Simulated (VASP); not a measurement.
# Mg8O9 (a cell with a defect) in VASP: single point with r2SCAN

Aim: the single point of Mg8O9 (a cell with a defect) with r2SCAN.

Program: VASP 6.6.1. These are calculated values, not measurements. Logs are shortened: lines on timing, memory, paths and dates and some standing lists are left out, and cuts for length are marked.

### Step 1. The cell of the first run

The cell holds a defect, 17 atoms: a = 5.884 Å, b = 5.884 Å, c = 5.884 Å, α = 60.00°, β = 60.00°, γ = 60.00°.

### Step 2. Single point, r2SCAN, collinear spin

Input file POSCAR:

```
Mg8O9
1.0
    0.0000000000      4.1605000000      4.1605000000
    4.1605000000      0.0000000000      4.1605000000
    4.1605000000      4.1605000000      0.0000000000
Mg O
8 9
Direct
    0.0000000000      0.0000000000      0.0000000000
    0.0000000000      0.0000000000      0.5000000000
    0.0000000000      0.5000000000      0.0000000000
    0.0000000000      0.5000000000      0.5000000000
    0.5000000000      0.0000000000      0.0000000000
    0.5000000000      0.0000000000      0.5000000000
    0.5000000000      0.5000000000      0.0000000000
    0.5000000000      0.5000000000      0.5000000000
    0.2500000000      0.2500000000      0.2500000000
    0.2500000000      0.2500000000      0.7500000000
    0.2500000000      0.7500000000      0.2500000000
    0.2500000000      0.7500000000      0.7500000000
    0.7500000000      0.2500000000      0.2500000000
    0.7500000000      0.2500000000      0.7500000000
    0.7500000000      0.7500000000      0.2500000000
    0.7500000000      0.7500000000      0.7500000000
    0.3625189280      0.8707616873      0.3775197693
```

Input file INCAR.step1:

```
SYSTEM = Mg8O9
PREC = Accurate
ENCUT = 580
ISMEAR = 0
SIGMA = 0.05
LREAL = .FALSE.
LASPH = .TRUE.
NELM = 200
ISPIN = 2
MAGMOM = 0 0 0 0 0 0 0 0 0.37 0 0.37 0.37 0 0 0 0 0.77
NBANDS = 53
GGA = PE
ALGO = Normal
EDIFF = 1E-5
LWAVE = .TRUE.
LCHARG = .FALSE.
GGA_COMPAT = .FALSE.
```

Input file INCAR.step2:

```
SYSTEM = Mg8O9
PREC = Accurate
ENCUT = 580
EDIFF = 1E-6
ISMEAR = 0
SIGMA = 0.05
LREAL = .FALSE.
LASPH = .TRUE.
NELM = 200
ALGO = Normal
ISIF = 2
LWAVE = .FALSE.
LCHARG = .FALSE.
ISPIN = 2
MAGMOM = 0 0 0 0 0 0 0 0 0.37 0 0.37 0.37 0 0 0 0 0.77
LORBIT = 11
METAGGA = R2SCAN
LMIXTAU = .TRUE.
NBANDS = 53
ISTART = 1
GGA_COMPAT = .FALSE.
```

Input file KPOINTS:

```
Automatic mesh
0
G
  2 2 2
  0 0 0
```

Potentials or basis: VASP PAW PBE potentials, release 64 (Mg, O).

The run is started by

```bash
> cat potpaw_PBE.64/Mg/POTCAR potpaw_PBE.64/O/POTCAR > POTCAR
> cp INCAR.step1 INCAR
> mpirun -np 1 vasp_std > vasp.out
> cp INCAR.step2 INCAR
> mpirun -np 1 vasp_std > vasp.out
```

OUTCAR:

```text
SYSTEM = Mg8O9
   PREC = Accurate
   ENCUT = 580
   EDIFF = 1E-6
   ISMEAR = 0
   LREAL = .FALSE.
   LASPH = .TRUE.
   NELM = 200
   ISIF = 2
   ISPIN = 2
   LORBIT = 11
   METAGGA = R2SCAN
   ISTART = 1

 ion  position               nearest neighbor table
   1  0.000  0.000  0.000-  10 2.08  11 2.08  12 2.08  13 2.08  14 2.08  15 2.08   2 2.94   3 2.94
                             5 2.94   2 2.94   4 2.94   6 2.94   3 2.94   4 2.94   7 2.94   5 2.94
   2  0.000  0.000  0.500-  17 1.74  11 2.08  12 2.08  13 2.08  14 2.08  16 2.08   9 2.08   4 2.94
                             6 2.94   1 2.94   1 2.94   3 2.94   5 2.94   3 2.94   4 2.94   8 2.94
   3  0.000  0.500  0.000-   9 2.08  10 2.08  12 2.08  13 2.08  15 2.08  16 2.08   1 2.94   4 2.94
                             7 2.94   2 2.94   4 2.94   8 2.94   1 2.94   2 2.94   5 2.94   5 2.94
   4  0.000  0.500  0.500-   9 2.08  10 2.08  11 2.08  14 2.08  15 2.08  16 2.08   2 2.94   3 2.94
                             8 2.94   1 2.94   3 2.94   7 2.94   1 2.94   2 2.94   6 2.94   6 2.94
   5  0.500  0.000  0.000-  17 1.82  10 2.08  11 2.08  14 2.08  15 2.08  16 2.08   9 2.08   6 2.94
                             7 2.94   1 2.94   2 2.94   6 2.94   8 2.94   3 2.94   7 2.94   8 2.94
   6  0.500  0.000  0.500-  17 1.87  10 2.08  12 2.08  13 2.08  15 2.08  16 2.08   9 2.08   5 2.94
                             8 2.94   2 2.94   1 2.94   5 2.94   7 2.94   4 2.94   7 2.94   8 2.94
   7  0.500  0.500  0.000-   9 2.08  11 2.08  12 2.08  13 2.08  14 2.08  16 2.08   3 2.94   5 2.94
                             8 2.94   4 2.94   6 2.94   8 2.94   1 2.94   5 2.94   6 2.94   1 2.94
   8  0.500  0.500  0.500-  17 1.78  11 2.08  12 2.08  13 2.08  14 2.08  15 2.08  10 2.08   6 2.94
                             7 2.94   4 2.94   3 2.94   5 2.94   7 2.94   2 2.94   5 2.94   6 2.94
   9  0.250  0.250  0.250-  17 1.82   3 2.08   4 2.08   5 2.08   6 2.08   7 2.08   2 2.08
  10  0.250  0.250  0.750-   1 2.08   3 2.08   4 2.08   5 2.08   6 2.08   8 2.08
  11  0.250  0.750  0.250-  17 1.73   2 2.08   4 2.08   5 2.08   7 2.08   8 2.08   1 2.08
  12  0.250  0.750  0.750-  17 1.79   2 2.08   3 2.08   6 2.08   7 2.08   8 2.08   1 2.08
  13  0.750  0.250  0.250-   1 2.08   2 2.08   3 2.08   6 2.08   7 2.08   8 2.08
  14  0.750  0.250  0.750-   1 2.08   2 2.08   4 2.08   5 2.08   7 2.08   8 2.08
  15  0.750  0.750  0.250-  17 1.86   3 2.08   4 2.08   5 2.08   6 2.08   8 2.08   1 2.08
  16  0.750  0.750  0.750-   2 2.08   3 2.08   4 2.08   5 2.08   6 2.08   7 2.08
  17  0.363  0.871  0.378-  11 1.73   2 1.74   8 1.78  12 1.79   5 1.82   9 1.82  15 1.86   6 1.87

  LATTYP: Found a face centered cubic cell.
 ALAT       =     8.3210000000

  Lattice vectors:

 A1 = (   0.0000000000,   4.1605000000,   4.1605000000)
 A2 = (   4.1605000000,   0.0000000000,   4.1605000000)
 A3 = (   4.1605000000,   4.1605000000,   0.0000000000)

Analysis of symmetry for initial positions (statically):
=====================================================================
 Subroutine PRICEL returns:
 Original cell was already a primitive cell.

 Routine SETGRP: Setting up the symmetry group for a
 face centered cubic supercell.

 Subroutine GETGRP returns: Found  1 space group operations
 (whereof  1 operations were pure point group operations)
 out of a pool of 48 trial point group operations.

The static configuration has the point symmetry C_1 .

Analysis of symmetry for dynamics (positions and initial velocities):
=====================================================================
 Subroutine PRICEL returns:
 Original cell was already a primitive cell.

 Routine SETGRP: Setting up the symmetry group for a
 face centered cubic supercell.

 Subroutine GETGRP returns: Found  1 space group operations
 (whereof  1 operations were pure point group operations)
 out of a pool of 48 trial point group operations.

The dynamic configuration has the point symmetry C_1 .

Analysis of structural, dynamic, and magnetic symmetry:
=====================================================================
 Subroutine PRICEL returns:
 Original cell was already a primitive cell.

 Routine SETGRP: Setting up the symmetry group for a
 face centered cubic supercell.

 Subroutine GETGRP returns: Found  1 space group operations
 (whereof  1 operations were pure point group operations)
 out of a pool of 48 trial point group operations.

The overall configuration has the point symmetry C_1 .

 Subroutine INISYM returns: Found  1 space group operations
 (whereof  1 operations are pure point group operations),
 and found     1 'primitive' translations

----------------------------------------------------------------------------------------

                                     Primitive cell

  volume of cell :     144.0345

  direct lattice vectors                    reciprocal lattice vectors
     0.000000000  4.160500000  4.160500000    -0.120177863  0.120177863  0.120177863
     4.160500000  0.000000000  4.160500000     0.120177863 -0.120177863  0.120177863
     4.160500000  4.160500000  0.000000000     0.120177863  0.120177863 -0.120177863

  length of vectors
[... 100 lines left out ...]
   NFREE  =      0    steps in history (QN), initial steepest desc. (CG)
   ISIF   =      2    stress and relaxation
   ISYM   =      2    0-nonsym 1-usesym 2-fastsym
   POTIM  = 0.5000    time-step for ionic-motion
   TEBEG  =    0.0;   TEEND  =   0.0 temperature during run
   PSTRESS=    0.0 pullay stress
   NELECT =      70.0000    total number of electrons
   NUPDOWN=      -1.0000    fix difference up-down
   EMIN   =  10.00;   EMAX   =-10.00  energy-range for DOS
   EFERMI =   0.00;   METHOD = LEGACY
   ISMEAR =     0;   SIGMA  =   0.05  broadening in eV -4-tet -1-fermi 0-gaus
   EFERMI_NEDOS =   21; number of points for ismear=-14 and -15
   IALGO  =     38    algorithm
   IMIX   =      4    mixing-type and parameters
     AMIX     =   0.40;   BMIX     =  1.00
     AMIX_MAG =   1.60;   BMIX_MAG =  1.00
  volume/ion in A,a.u.               =       8.47        57.18
  Fermi-wavevector in a.u.,A,eV,Ry     =   1.287119  2.432302 22.540431  1.656675
  Thomas-Fermi vector in A             =   2.419152
   LORBIT       =     11    0 simple, 1 ext, 2 COOP (PROOUT), +10 PAW based schemes
   METAGGA = R2SCAN    functional components
   LHFCALC =     F    Hartree Fock is set to
   AEXX    =    0.0000 exact exchange contribution
   IVDW    =     0    specifies the selected vdW correction
   LEPSILON=     F    determine dielectric tensor
   LRPA    =     F    only Hartree local field effects (RPA)
 spin polarized calculation
 Gauss-broadening in eV      SIGMA  =   0.05
  energy-cutoff  :      580.00
  volume of cell :      144.03
 maximum number of plane-waves:      4584
 NGX is ok and might be reduce to    48

 number of electron      70.0000004 magnetization       2.0000000

 Free energy of the ion-electron system (eV)
  ---------------------------------------------------
  ext. energy  EPLUGINS =         0.00000000
  ---------------------------------------------------
  free energy    TOTEN  =      -124.54500931 eV

  energy without entropy =     -124.54500930  energy(sigma->0) =     -124.54500931

 E-fermi :   6.7722     XC(G=0): -12.0729

 val. band max:        6.5854238031   @ k =   0.5000   0.5000   0.5000
 cond. band min:       6.9589193008   @ k =   0.0000   0.0000   0.5000
 fundamental gap:      0.3734954977
 Fermi energy:         6.7721734520

 spin component 1

 k-point     1 :       0.0000    0.0000    0.0000
  band No.  band energies     occupation
      1     -17.9518      1.00000
      2     -14.5417      1.00000
      3     -14.3903      1.00000
      4     -14.1591      1.00000
      5     -13.6983      1.00000
      6     -13.4858      1.00000
[... 389 lines left out ...]
     46      16.1939      0.00000
     47      16.2953      0.00000
 Fermi energy:         6.7721734520

 spin component 2

 k-point     1 :       0.0000    0.0000    0.0000
  band No.  band energies     occupation
      1     -16.7191      1.00000
      2     -14.2921      1.00000
      3     -13.8953      1.00000
      4     -13.7005      1.00000
      5     -13.6208      1.00000
      6     -13.4415      1.00000
[... 389 lines left out ...]
     46      16.3641      0.00000
     47      16.3764      0.00000
 [bands above 47 left out]

------------------------ aborting loop because EDIFF is reached ----------------------------------------

  FORCE on cell =-STRESS in cart. coord.  units (eV):
  Direction    XX          YY          ZZ          XY          YZ          ZX
  --------------------------------------------------------------------------------------
  -------------------------------------------------------------------------------------
  Total       28.7162336     29.0157728     29.3179235     -1.9711147      1.0785405     -0.9376476
  in kB      319.4268989    322.7588432    326.1198355    -21.9258225     11.9972151    -10.4299848
  external PRESSURE =     322.7685259 kB  Pullay stress =       0.0000000 kB

 VOLUME and BASIS-vectors are now :
 -----------------------------------------------------------------------------
  energy-cutoff  :      580.00
  volume of cell :      144.03
      direct lattice vectors                 reciprocal lattice vectors
     0.000000000  4.160500000  4.160500000    -0.120177863  0.120177863  0.120177863
     4.160500000  0.000000000  4.160500000     0.120177863 -0.120177863  0.120177863
     4.160500000  4.160500000  0.000000000     0.120177863  0.120177863 -0.120177863

 POSITION                                       TOTAL-FORCE (eV/Angst)
 -----------------------------------------------------------------------------------
      0.00000      0.00000      0.00000         0.086467     -0.160328     -0.273985
      2.08025      2.08025      0.00000         2.433432     -2.199580     -1.935278
      2.08025      0.00000      2.08025         0.295566      0.080600     -0.043945
      4.16050      2.08025      2.08025        -0.068035     -0.290280     -0.130653
      0.00000      2.08025      2.08025        -1.392248     -1.020845      1.695854
      2.08025      4.16050      2.08025         0.678660      0.960935      1.120387
[... 9 lines left out ...]
      6.24075      6.24075      6.24075        -0.003453      0.004786     -0.018404
      5.19348      3.07893      5.13106         1.625174     -0.695881     -1.230969
 -----------------------------------------------------------------------------------
    total drift:                                0.013616      0.023317      0.001490

  FREE ENERGIE OF THE ION-ELECTRON SYSTEM (eV)
  ---------------------------------------------------
  free  energy   TOTEN  =      -124.5450093077 eV

  energy  without entropy=     -124.5450093046  energy(sigma->0) =     -124.54500931

 total charge

# of ion       s       p       d       tot
------------------------------------------
    1        0.148   0.188   0.081   0.417
    2        0.165   0.232   0.119   0.516
    3        0.147   0.188   0.081   0.416
    4        0.147   0.188   0.081   0.416
    5        0.155   0.213   0.103   0.471
    6        0.151   0.205   0.097   0.453
[... 9 lines left out ...]
   16        1.542   3.613   0.000   5.155
   17        1.687   3.560   0.000   5.246
--------------------------------------------------
tot         15.364  33.930   0.753  50.048

 magnetization (x)

# of ion       s       p       d       tot
------------------------------------------
    1       -0.000   0.001   0.002   0.002
    2       -0.002  -0.002  -0.001  -0.005
    3        0.000   0.001   0.001   0.002
    4        0.000   0.001   0.001   0.003
    5        0.001   0.004   0.006   0.012
    6        0.001   0.005   0.006   0.011
[... 9 lines left out ...]
   16       -0.000  -0.002   0.000  -0.002
   17        0.010   0.905   0.000   0.915
--------------------------------------------------
tot          0.061   1.738   0.022   1.821
```

Wall time 17 min (1 thread of Oxide Virtual Turin-like, shared host); peak memory 0.45 GiB.

Results:

```
Free energy                                           : -124.5450 eV
Pressure                                              : 32.3 GPa
Largest force                                         : 8.071 eV/Å
Band gap on the k mesh                                : 0.37 eV
Net moment                                            : 2.00 μB per cell
Site moments                                          : Mg +0.00, -0.01, +0.01 (each value once); O +0.20, -0.00, +0.30, +0.26, +0.11, +0.92 (each value once) μB
Valence electrons inside the program's atomic spheres : Mg 0.42, 0.52, 0.47, 0.45, 0.49 (each value once); O 5.15, 5.16, 5.14, 5.25 (each value once)
```

Forces in eV/Å, atoms in the order of the input:
```
Mg   0.086 -0.160 -0.274
Mg   2.433 -2.200 -1.935
Mg   0.296  0.081 -0.044
Mg  -0.068 -0.290 -0.131
Mg  -1.392 -1.021  1.696
Mg   0.679  0.961  1.120
Mg  -0.182  0.101 -0.038
Mg  -1.893  2.034 -1.251
O    3.657 -3.601  4.604
O    0.004 -0.004 -0.005
O   -4.513 -4.046 -3.979
O    3.610  4.214 -3.500
O   -0.005 -0.020  0.009
O    0.021  0.006  0.007
O   -4.355  4.636  4.969
O   -0.003  0.005 -0.018
O    1.625 -0.696 -1.231
```

Caveat: the k points lie up to 0.65 Å⁻¹ apart; the PAW data sets were made with another functional, which shifts forces and pressure a little.
